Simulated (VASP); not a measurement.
# TiC (P-6m2) in VASP: further runs

Aim: see how the results for TiC move with the level of theory and the settings. Levels: PBE, revPBE+D3(BJ), revPBE+D4. Tasks: single point, relaxation of cell and atoms.

Program: VASP 6.6.1. These are calculated values, not measurements. Logs are shortened: lines on timing, memory, paths and dates and some standing lists are left out, and cuts for length are marked.

## 1. The cell of the first run

Symmetry: P-6m2, No. 187, hexagonal system. The conventional cell has a = 3.042 Å, b = 3.042 Å, c = 2.698 Å, α = 90.00°, β = 90.00°, γ = 120.00°. Ti (site symmetry -6m2) has 6 C at 2.21 Å and 2 Ti at 2.70 Å within 2.9 Å. Within 2.9 Å of C (site symmetry -6m2) lie 6 Ti at 2.21 Å and 2 C at 2.70 Å.

## 2. Single point, PBE

Input file INCAR:

```
PREC = Accurate
ENCUT = 520
EDIFF = 1E-6
ISMEAR = 0
SIGMA = 0.03
LREAL = F
LASPH = T
NELM = 100
ALGO = Normal
ISIF = 2
LWAVE = F
LCHARG = T
GGA = PE
LELF = T
LVHAR = T
NBANDS = 15
```

Input file KPOINTS:

```
regular mesh
0
Gamma
  10 10 10
```

Input file POSCAR:

```
TiC
1.0
    3.0420900000      0.0000000000      0.0000000000
   -1.5210400000      2.6345200000      0.0000000000
    0.0000000000      0.0000000000      2.6979700000
Ti C
1 1
Direct
    0.0000000000      0.0000000000      0.5000000000
    0.3333300000      0.6666700000      0.0000000000
```

Potentials or basis: VASP PAW PBE potentials, release 64 (Ti_sv, C).

Launch:

```
cat potpaw_PBE.64/Ti_sv/POTCAR potpaw_PBE.64/C/POTCAR > POTCAR
mpirun -np 1 vasp_std > vasp.out
```

OUTCAR:

```text
PREC = Accurate
   ENCUT = 520
   EDIFF = 1E-6
   ISMEAR = 0
   LREAL = F
   LASPH = T
   NELM = 100
   ISIF = 2
   GGA = PE

 ion  position               nearest neighbor table
   1  0.000  0.000  0.500-   2 2.21   2 2.21   2 2.21   2 2.21   2 2.21   2 2.21
   2  0.333  0.667  0.000-   1 2.21   1 2.21   1 2.21   1 2.21   1 2.21   1 2.21

  LATTYP: Found a hexagonal cell.
 ALAT       =     3.0420900000
 C/A-ratio  =     0.8868804013

  Lattice vectors:

 A1 = (   3.0420900000,   0.0000000000,   0.0000000000)
 A2 = (  -1.5210400000,   2.6345200000,   0.0000000000)
 A3 = (   0.0000000000,   0.0000000000,   2.6979700000)

Analysis of symmetry for initial positions (statically):
=====================================================================
 Subroutine PRICEL returns:
 Original cell was already a primitive cell.

 Routine SETGRP: Setting up the symmetry group for a
 hexagonal supercell.

 Subroutine GETGRP returns: Found  4 space group operations
 (whereof  4 operations were pure point group operations)
 out of a pool of 24 trial point group operations.

The static configuration has the point symmetry C_2v.

Analysis of symmetry for dynamics (positions and initial velocities):
=====================================================================
 Subroutine PRICEL returns:
 Original cell was already a primitive cell.

 Routine SETGRP: Setting up the symmetry group for a
 hexagonal supercell.

 Subroutine GETGRP returns: Found  4 space group operations
 (whereof  4 operations were pure point group operations)
 out of a pool of 24 trial point group operations.

The dynamic configuration has the point symmetry C_2v.

 Subroutine INISYM returns: Found  4 space group operations
 (whereof  4 operations are pure point group operations),
 and found     1 'primitive' translations

----------------------------------------------------------------------------------------

                                     Primitive cell

  volume of cell :      21.6227

  direct lattice vectors                    reciprocal lattice vectors
     3.042090000  0.000000000  0.000000000     0.328721372  0.189787269  0.000000000
    -1.521040000  2.634520000  0.000000000     0.000000000  0.379575786  0.000000000
     0.000000000  0.000000000  2.697970000     0.000000000  0.000000000  0.370649044

  length of vectors
     3.042090000  3.042081247  2.697970000     0.379574694  0.379575786  0.370649044

  position of ions in fractional coordinates (direct lattice)
     0.000000000  0.000000000  0.500000000
     0.333330000  0.666670000  0.000000000

  ion indices of the primitive-cell ions
   primitive index   ion index
                 1           1
                 2           2

----------------------------------------------------------------------------------------

 KPOINTS: regular mesh

Automatic generation of k-mesh.
 Grid dimensions read from file:
 generate k-points for:   10   10   10

 Generating k-lattice:

  Cartesian coordinates                     Fractional coordinates (reciprocal lattice)
     0.032872137  0.018978727  0.000000000     0.100000000  0.000000000  0.000000000
     0.000000000  0.037957579  0.000000000     0.000000000  0.100000000  0.000000000
     0.000000000  0.000000000  0.037064904     0.000000000  0.000000000  0.100000000

  Length of vectors
     0.037957469  0.037957579  0.037064904

  Shift w.r.t. Gamma in fractional coordinates (k-lattice)
     0.000000000  0.000000000  0.000000000

 Subroutine IBZKPT returns following result:
 ===========================================

 Found    186 irreducible k-points:

 Following reciprocal coordinates:
            Coordinates               Weight
  0.000000  0.000000  0.000000      1.000000
  0.100000  0.000000  0.000000      4.000000
 -0.100000  0.100000  0.000000      2.000000
  0.200000  0.000000  0.000000      4.000000
 -0.200000  0.200000  0.000000      2.000000
  0.300000  0.000000  0.000000      4.000000
[... 16 lines left out ...]
  0.200000  0.200000  0.000000      2.000000
 -0.200000  0.400000  0.000000      4.000000
 [... further k-points ...]
   k-points           NKPTS =    186   k-points in BZ     NKDIM =    186   number of bands    NBANDS=     15
   number of dos      NEDOS =    301   number of ions     NIONS =      2
   total plane-waves  NPLWV =  11520
   dimension x,y,z NGX =    24 NGY =   24 NGZ =   20
   dimension x,y,z NGXF=    48 NGYF=   48 NGZF=   40
   ions per type =               1   1
   NGX,Y,Z   is equivalent  to a cutoff of  13.12, 13.12, 12.32 a.u.
   NGXF,Y,Z  is equivalent  to a cutoff of  26.23, 26.23, 24.65 a.u.
 SYSTEM =  unknown system
   PREC   = accura    normal or accurate (medium, high low for compatibility)
   ISTART =      0    job   : 0-new  1-cont  2-samecut
   ICHARG =      2    charge: 1-file 2-atom 10-const
   ISPIN  =      1    spin polarized calculation?
   LNONCOLLINEAR =      F non collinear calculations
   LSORBIT =      F    spin-orbit coupling
   LASPH  =      T    aspherical Exc in radial PAW
   ENCUT  =  520.0 eV  38.22 Ry    6.18 a.u.   5.66  5.66  5.02*2*pi/ulx,y,z
   NELM   =    100;   NELMIN=  2; NELMDL= -5     # of ELM steps
   EDIFF  = 0.1E-05   stopping-criterion for ELM
   LREAL  =      F    real-space projection
   EDIFFG = 0.1E-04   stopping-criterion for IOM
   NSW    =      0    number of steps for IOM
   IBRION =     -1    ionic relax: 0-MD 1-quasi-New 2-CG
   NFREE  =      0    steps in history (QN), initial steepest desc. (CG)
   ISIF   =      2    stress and relaxation
   ISYM   =      2    0-nonsym 1-usesym 2-fastsym
   POTIM  = 0.5000    time-step for ionic-motion
   TEBEG  =    0.0;   TEEND  =   0.0 temperature during run
   PSTRESS=    0.0 pullay stress
   NELECT =      16.0000    total number of electrons
   NUPDOWN=      -1.0000    fix difference up-down
   EMIN   =  10.00;   EMAX   =-10.00  energy-range for DOS
   EFERMI =   0.00;   METHOD = LEGACY
   ISMEAR =     0;   SIGMA  =   0.03  broadening in eV -4-tet -1-fermi 0-gaus
   EFERMI_NEDOS =   21; number of points for ismear=-14 and -15
   IALGO  =     38    algorithm
   IMIX   =      4    mixing-type and parameters
     AMIX     =   0.40;   BMIX     =  1.00
     AMIX_MAG =   1.60;   BMIX_MAG =  1.00
  volume/ion in A,a.u.               =      10.81        72.96
  Fermi-wavevector in a.u.,A,eV,Ry     =   1.480737  2.798187 29.831891  2.192582
  Thomas-Fermi vector in A             =   2.594734
   LORBIT       =      0    0 simple, 1 ext, 2 COOP (PROOUT), +10 PAW based schemes
   GGA     = PE    functional components
   LHFCALC =     F    Hartree Fock is set to
   AEXX    =    0.0000 exact exchange contribution
   IVDW    =     0    specifies the selected vdW correction
   LEPSILON=     F    determine dielectric tensor
   LRPA    =     F    only Hartree local field effects (RPA)
 non-spin polarized calculation
 Gauss-broadening in eV      SIGMA  =   0.03
  energy-cutoff  :      520.00
  volume of cell :       21.62
 maximum number of plane-waves:       592
   NGX = 11   NGY = 11   NGZ = 11

 number of electron      16.0000003 magnetization

 Free energy of the ion-electron system (eV)
  ---------------------------------------------------
  ext. energy  EPLUGINS =         0.00000000
  ---------------------------------------------------
  free energy    TOTEN  =       -17.35339539 eV

  energy without entropy =      -17.35307795  energy(sigma->0) =      -17.35323667

 E-fermi :   8.6264     XC(G=0): -12.2942

 val. band max:        8.6066157770   @ k =  -0.4000   0.4000   0.0000
 cond. band min:       8.6441047382   @ k =   0.5000   0.5000   0.1000
 fundamental gap:      0.0374889612
 Fermi energy:         8.6263826949

 k-point     1 :       0.0000    0.0000    0.0000
  band No.  band energies     occupation
      1     -47.9351      2.00000
      2     -24.0919      2.00000
      3     -24.0919      2.00000
      4     -23.6314      2.00000
      5      -3.3788      2.00000
      6       7.0277      2.00000
      7       7.0278      2.00000
      8       7.6612      2.00000
      9      10.9213      0.00000
     10      11.9493      0.00000
     11      11.9493      0.00000
     12      14.2947      0.00000
     13      14.2948      0.00000
     14      16.1428      0.00000
     15      24.3652      0.00000

 k-point     2 :       0.1000    0.0000    0.0000
  band No.  band energies     occupation
      1     -47.9301      2.00000
      2     -24.1313      2.00000
      3     -24.1008      2.00000
      4     -23.6270      2.00000
      5      -3.1977      2.00000
      6       6.6165      2.00000
      7       7.1649      2.00000
      8       7.7962      2.00000
      9      10.2897      0.00000
     10      11.9198      0.00000
     11      12.6568      0.00000
     12      13.9481      0.00000
     13      14.0772      0.00000
     14      16.6900      0.00000
     15      23.5092      0.00000

 k-point     3 :      -0.1000    0.1000    0.0000
  band No.  band energies     occupation
      1     -47.9301      2.00000
      2     -24.1314      2.00000
      3     -24.1007      2.00000
      4     -23.6270      2.00000
      5      -3.1977      2.00000
      6       6.6166      2.00000
      7       7.1649      2.00000
      8       7.7963      2.00000
      9      10.2897      0.00000
     10      11.9198      0.00000
     11      12.6568      0.00000
     12      13.9480      0.00000
     13      14.0773      0.00000
     14      16.6900      0.00000
     15      23.5093      0.00000

 k-point     4 :       0.2000    0.0000    0.0000
  band No.  band energies     occupation
      1     -47.9168      2.00000
      2     -24.2333      2.00000
      3     -24.1237      2.00000
      4     -23.6151      2.00000
      5      -2.6923      2.00000
      6       5.7531      2.00000
      7       7.5475      2.00000
      8       7.9997      2.00000
      9       9.4769      0.00000
     10      11.8436      0.00000
     11      13.2100      0.00000
     12      13.5370      0.00000
     13      13.6599      0.00000
     14      17.8686      0.00000
     15      23.0780      0.00000
[... 307 lines left out ...]
 k-point    22 :       0.5000    0.4000    0.0000
  band No.  band energies     occupation
      1     -47.8819      2.00000
      2     -24.4723      2.00000
      3     -24.2050      2.00000
      4     -23.5839      2.00000
      5      -1.0037      2.00000
      6       3.9596      2.00000
      7       7.4020      2.00000
      8       8.3621      2.00000
      9       9.1330      0.00000
     10      11.5174      0.00000
     11      11.8954      0.00000
     12      12.3616      0.00000
     13      15.3307      0.00000
     14      19.8187      0.00000
     15      23.4648      0.00000

 k-point    23 :       0.2000    0.2000    0.0000
  band No.  band energies     occupation
      1     -47.8927      2.00000
      2     -24.3778      2.00000
      3     -24.2021      2.00000
      4     -23.5936      2.00000
      5      -1.6196      2.00000
      6       4.6957      2.00000
      7       7.2889      2.00000
      8       8.6812      0.00977
      9       8.8178      0.00000
     10      11.5044      0.00000
     11      12.1079      0.00000
     12      12.6825      0.00000
     13      14.9798      0.00000
     14      19.7791      0.00000
     15      23.1673      0.00000

 k-point    24 :      -0.2000    0.4000    0.0000
  band No.  band energies     occupation
      1     -47.8927      2.00000
      2     -24.3779      2.00000
      3     -24.2021      2.00000
      4     -23.5936      2.00000
      5      -1.6196      2.00000
      6       4.6958      2.00000
      7       7.2889      2.00000
      8       8.6811      0.00984
      9       8.8177      0.00000
     10      11.5045      0.00000
     11      12.1079      0.00000
     12      12.6825      0.00000
     13      14.9799      0.00000
     14      19.7792      0.00000
     15      23.1673      0.00000

 [... further k-points ...]
[... 5 lines left out ...]
  --------------------------------------------------------------------------------------
  -------------------------------------------------------------------------------------
  Total        0.0412221      0.0411391      0.0219845     -0.0000716      0.0000000      0.0000000
  in kB        3.0544261      3.0482808      1.6289799     -0.0053017      0.0000000      0.0000000
  external PRESSURE =       2.5772289 kB  Pullay stress =       0.0000000 kB

 VOLUME and BASIS-vectors are now :
 -----------------------------------------------------------------------------
  energy-cutoff  :      520.00
  volume of cell :       21.62
      direct lattice vectors                 reciprocal lattice vectors
     3.042090000  0.000000000  0.000000000     0.328721372  0.189787269  0.000000000
    -1.521040000  2.634520000  0.000000000     0.000000000  0.379575786  0.000000000
     0.000000000  0.000000000  2.697970000     0.000000000  0.000000000  0.370649044

 POSITION                                       TOTAL-FORCE (eV/Angst)
 -----------------------------------------------------------------------------------
      0.00000      0.00000      1.34899        -0.000081      0.000047      0.000000
     -0.00001      1.75636      0.00000         0.000081     -0.000047      0.000000
 -----------------------------------------------------------------------------------
    total drift:                                0.000043      0.000072     -0.000000

  FREE ENERGIE OF THE ION-ELECTRON SYSTEM (eV)
  ---------------------------------------------------
  free  energy   TOTEN  =       -17.3533953852 eV

  energy  without entropy=      -17.3530779497  energy(sigma->0) =      -17.35323667
```

Wall time 18 s (1 thread of Intel Xeon 6975P-C (Granite Rapids), shared host); peak memory 0.18 GiB.

What came out:

| Property | Result |
| --- | --- |
| Free energy | -17.3534 eV |
| Pressure | 0.3 GPa |
| Band gap on the k mesh | zero (band 8 reaches 8.68 eV, above the bottom of band 9 at 8.61 eV) |

Levels at points of the mesh, in eV from the Fermi level:
```csv
k point,band 6,band 7,band 8,band 9,band 10,band 11
"(0.00, 0.00, 0.00)",-1.60,-1.60,-0.97,2.29,3.32,3.32
"(0.50, 0.00, 0.00)",-4.87,-0.76,-0.31,0.22,3.02,3.46
"(0.50, 0.50, 0.00)",-4.87,-0.76,-0.31,0.22,3.02,3.46
"(0.00, 0.00, 0.50)",-5.61,-0.51,-0.51,1.12,1.12,4.69
"(0.50, 0.00, 0.50)",-4.01,-2.57,-2.23,1.48,3.27,4.34
"(0.50, 0.50, 0.50)",-4.01,-2.57,-2.23,1.48,3.27,4.34
```

(Part 1 of 2 ends here.)
